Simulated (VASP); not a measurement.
Here is a VASP 6.6.1 calculation.

The input INCAR:

```
PREC = Accurate
ENCUT = 520
EDIFF = 1E-6
ISMEAR = -1
SIGMA = 0.01
LREAL = False
LASPH = True
NELM = 120
ALGO = Normal
ISIF = 2
LWAVE = False
LCHARG = False
GGA = PE
NBANDS = 106
NELECT = 176.0
GGA_COMPAT = False
```

File KPOINTS:

```
Automatic mesh
0
Gamma
  2 2 2
  0.5 0.5 0.5
```

The input POSCAR:

```
Ti7SiO15
1.0
    4.6435389800      4.6435389800      0.0000000000
   -4.6435389800      4.6435389800      0.0000000000
    0.0000000000      0.0000000000      5.9273749100
Ti Si O
7 1 15
Direct
   -0.0105886500      0.5130607300     -0.0030351700
    0.5204924600      0.0573254400      0.0073813500
    0.0072645300      0.0045768400      0.2571361600
   -0.0194822000      0.5090287800      0.4914563500
    0.4902198200     -0.0383008800      0.4992211100
    0.0063403700      0.0075893800      0.7578341700
    0.4890320300      0.4768165800      0.7242370500
    0.4436862200      0.4631992800      0.2827184800
    0.2001666300      0.5049262800      0.2478727100
    0.6934431700     -0.0079182900      0.2410936100
    0.0032478100      0.1975825500     -0.0043229400
   -0.0012576100      0.8067701300     -0.0034175400
    0.5078263300      0.3565942500      0.0344668800
    0.3153405700     -0.0007148000      0.2384131200
    0.8133714900      0.5011346400      0.2503964200
    0.2156271300      0.5079937400      0.7636296100
    0.6898817500      0.0064218500      0.7514773300
    0.0066609000      0.1973994600      0.4999695100
    0.4988577800      0.6634336000      0.4578245700
    0.0035579500      0.8069927400      0.4958003600
    0.4874426300      0.2928993300      0.4870363200
    0.3187297400     -0.0164304800      0.7563435100
    0.7965868400      0.5096736900      0.7503500800
```

Potentials or basis: VASP PAW PBE potentials, release 64 (Ti_sv, Si, O).

Command:

```bash
$ cat potpaw_PBE.64/Ti_sv/POTCAR potpaw_PBE.64/Si/POTCAR potpaw_PBE.64/O/POTCAR > POTCAR
$ mpirun -np 1 vasp_std > vasp.out
```

Problem. What does it give for the largest force?

Solution. 0.173 eV/Å.

Forces on the atoms (eV/Å):
```
Ti   0.052 -0.019  0.067
Ti  -0.062 -0.009 -0.063
Ti  -0.050 -0.064 -0.089
Ti   0.052  0.046  0.099
Ti  -0.048  0.042 -0.001
Ti   0.009 -0.038 -0.080
Ti   0.064  0.077  0.142
Si   0.057  0.075 -0.019
O   -0.004 -0.130 -0.053
O    0.003  0.103  0.058
O   -0.053  0.068  0.032
O    0.007  0.029  0.080
O   -0.015 -0.001  0.018
O    0.074 -0.079  0.016
O   -0.108 -0.019 -0.111
O   -0.086  0.016 -0.149
O    0.156 -0.053 -0.021
O   -0.056  0.069  0.017
O   -0.027  0.046 -0.049
O    0.006 -0.001  0.078
O    0.071 -0.095 -0.039
O   -0.063  0.007  0.055
O    0.022 -0.070  0.012
```

Caveat: the cell carries a net charge on a neutralising background, which shifts energy and pressure.

Run time: the PBE single point behind this (23 atoms in its input) took 3.6 min of wall time on one MPI rank of virtual AMD Turin. The host was shared, so the time is rough.
